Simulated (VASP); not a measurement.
Write the native input for VASP 6.6.1 that does the following.

```yaml
Task: single point
Functional: PBE
Potentials_or_basis: VASP PAW PBE potentials, release 64 (Ca_sv)
Cutoff: 520 eV
k_mesh: 11 × 11 × 11
Occupations: fermi-dirac, width 0.03 eV
Spin: no spin polarisation
Dipole_correction: no
Further_INCAR_settings: ALGO = Normal; EDIFF = 1e-06; NBANDS = 11
```

The structure of Ca lies in POSCAR:

```
Ca
1.0
    0.0000000000      2.7894854390      2.7894854390
    2.7894854390      0.0000000000      2.7894854390
    2.7894854390      2.7894854390      0.0000000000
Ca
1
Direct
    0.0000000000      0.0000000000      0.0000000000
```

This cell differs from its parent crystal: volume scaled by 1.03.

These files were run (other wordings do the same):

INCAR

```
SYSTEM = Ca
  PREC = Accurate
  ENCUT = 520
  EDIFF = 1E-6
  ISMEAR = -1
  SIGMA = 0.03
  LREAL = .False.
  LASPH = .True.
  NELM = 60
  ALGO = Normal
  ISIF = 2
  LWAVE = .False.
  LCHARG = .False.
  GGA = PE
  NBANDS = 11
```

KPOINTS

```
Automatic mesh
0
Gamma
  11 11 11
  0 0 0
```

Potentials or basis: VASP PAW PBE potentials, release 64 (Ca_sv).

Command:

```sh
$ cat potpaw_PBE.64/Ca_sv/POTCAR > POTCAR
$ mpirun -np 1 vasp_std > vasp.out
```

It gave:

```yaml
Pressure: -0.5 GPa
Band_gap_on_the_k_mesh: zero (band 5 reaches 2.01 eV, above the bottom of band 6 at 1.71 eV)
```

It took 18 s on 1 thread of Intel(R) Xeon(R) Platinum 8259CL CPU @ 2.50GHz (Skylake/Cascade Lake), on a shared host, peak memory 0.18 GiB.
